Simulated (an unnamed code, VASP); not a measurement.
Two plane-wave programs on Cd2H

Contents of INCAR:

```
SYSTEM = Cd2H
PREC     = Accurate       ! precision mode
ENCUT    = 630            ! plane-wave cutoff, eV
EDIFF    = 1E-7           ! SCF threshold, eV
ISMEAR   = 0              ! smearing method
SIGMA    = 0.1            ! smearing width, eV
LREAL    = .FALSE.        ! projectors in reciprocal space
LASPH    = .TRUE.         ! aspherical terms in the spheres
NELM     = 120            ! most SCF steps
ALGO     = Normal         ! electronic algorithm
ISIF     = 3              ! what is computed and relaxed
LWAVE    = .FALSE.        ! write WAVECAR
LCHARG   = .FALSE.        ! write CHGCAR
GGA      = PE             ! functional
IBRION   = 2              ! ionic algorithm
NSW      = 90             ! ionic steps
EDIFFG   = -0.04          ! ionic threshold
GGA_COMPAT= .FALSE.      
NELMIN   = 4
```

File KPOINTS:

```
Automatic mesh
0
G
  4 4 4
  0 0 0
```

The input POSCAR:

```
Cd2H
1.0
    0.0000000000      3.7857268619      3.7857268619
    3.7857268619      0.0000000000      3.7857268619
    3.7857268619      3.7857268619      0.0000000000
Cd H
4 2
Direct
    0.6250000000      0.6250000000      0.6250000000
    0.1250000000      0.6250000000      0.6250000000
    0.6250000000      0.6250000000      0.1250000000
    0.6250000000      0.1250000000      0.6250000000
    0.0000000000      0.0000000000      0.0000000000
    0.2500000000      0.2500000000      0.2500000000
```

Input for the unnamed code:

```yaml
crystal:
  lattice:
    - [0.0, 3.7857268619, 3.7857268619]
    - [3.7857268619, 0.0, 3.7857268619]
    - [3.7857268619, 3.7857268619, 0.0]
  atoms:
    - { symbol: Cd, position: [0.625, 0.625, 0.625] }
    - { symbol: Cd, position: [0.125, 0.625, 0.625] }
    - { symbol: Cd, position: [0.625, 0.625, 0.125] }
    - { symbol: Cd, position: [0.625, 0.125, 0.625] }
    - { symbol: H, position: [0.0, 0.0, 0.0] }
    - { symbol: H, position: [0.25, 0.25, 0.25] }
basis:
  ecutwfc: 420
kpoints:
  mp_grid: { grid: [4, 4, 4] }
hamiltonian:
  xc: pbe
scf:
  occupations: { method: gaussian, width: 0.1 }
  lower_state_search: "off"
output:
  forces: true
  stress: true
  eigenvalues: true
relax:
  adjacent_minimum: "off"
  f_tol: 0.04
  max_steps: 70
  cell: { stress_tol: 0.4 }
```

Alike in both runs: task relaxation of cell and atoms; functional PBE; k mesh 4 × 4 × 4; occupations gaussian, width 0.1 eV; no spin polarisation.

|  | VASP | unnamed code |
| --- | --- | --- |
| version | VASP 6.6.1 | unnamed code |
| potentials or method | VASP PAW PBE potentials, release 64 (Cd_sv_GW, H), cutoff 630 eV | scalar-relativistic, plane waves, PAW |
| valence electrons in the cell | 82 | 82 |

The unnamed code gave:

| Property | Result |
| --- | --- |
| gap on the k mesh at the Fermi level, each at its own relaxed structure (eV) | none |
| relaxed volume (Å³/atom) | 22.38 |
| relaxed length of the cell vector where the two differ most in proportion (Å) | 5.748 |

Question: What did VASP give for the same quantities?

Answer: gap on the k mesh at the Fermi level, each at its own relaxed structure (eV): none; relaxed volume (Å³/atom): 21.71; relaxed length of the cell vector where the two differ most in proportion (Å): 5.690.

A gap of «none» marks a metal or a gap that the smearing closes.

Noted on VASP's run: the volume moved by over 15 %.

Cost of the runs:

|  | unnamed code | VASP |
| --- | --- | --- |
| wall time | 11 s | not given |
| run on | 1 thread | 1 core |
| processor | Arm Neoverse V2 | Intel Xeon Platinum 8488C (Sapphire Rapids) |
| launch command | `dft run input.yaml --threads 1 --pin off --max-ram 2560MiB --backend cpu --events-out ev --progress --plain --runs-dir out` | `mpirun -np 1 vasp_std > vasp.out` |

Each time is that of a single run on a host shared with other jobs, which can slow it. The unnamed code's time covers its whole relaxation, of 5 steps. The unnamed code was a development build. These times show the scale of the cost.
